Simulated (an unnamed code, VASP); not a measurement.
# One calculation of Ga, two programs

```xyz
2
Lattice="1.3226 -4.0058 -0.0397 1.4434 4.0472 0.0811 -0.0675 0.0482 3.3282" Properties=species:S:1:pos:R:3 pbc="T T T"
Ga    1.3216   -2.9388    0.8082
Ga    1.3769    3.0284    2.5614
```

Change from the starting cell: equal xy, yz and zx shear strains of +3 %.

Alike in both runs: task single point; functional PBEsol; k mesh 14 × 14 × 11; occupations fermi-dirac, width 0.03 eV; no spin polarisation.

|  | VASP | unnamed code |
| --- | --- | --- |
| version | VASP 6.6.1 | unnamed code |
| potentials or method | VASP PAW PBE potentials, release 64 (Ga_d), cutoff 520 eV | all-electron LAPW, scalar-relativistic |

```tsv
	VASP	unnamed code	unnamed code less VASP
pressure (GPa)	-1.7	-1.6	+0.05
traceless stress, the component that is largest in VASP (GPa)	-1.09	-1.09	+0.004
rms of the force components (eV/Å)	0.104	0.103	-0.0002
```

VASP's potentials were made for PBE, not for PBEsol. Atom by atom the forces differ by 0.000 eV/Å (rms over components). The unnamed code ran all-electron here, and VASP with PAW potentials.

Run times:

|  | VASP | unnamed code |
| --- | --- | --- |
| wall time | not given | 212 s |
| run on | 1 core | 1 thread |
| processor | Intel Xeon 8259CL | Arm Neoverse V1 |
| launch command | `mpirun -np 1 vasp_std > vasp.out` | `dft run input.yaml --threads 1 --pin off --max-ram 3072MiB --backend cpu --events-out ev --progress --plain --runs-dir out` |

Each run was timed once on a host shared with other jobs, which can slow it. A run may also have computed things that aren't shown. The unnamed code was a development build. These times show the scale of the cost.
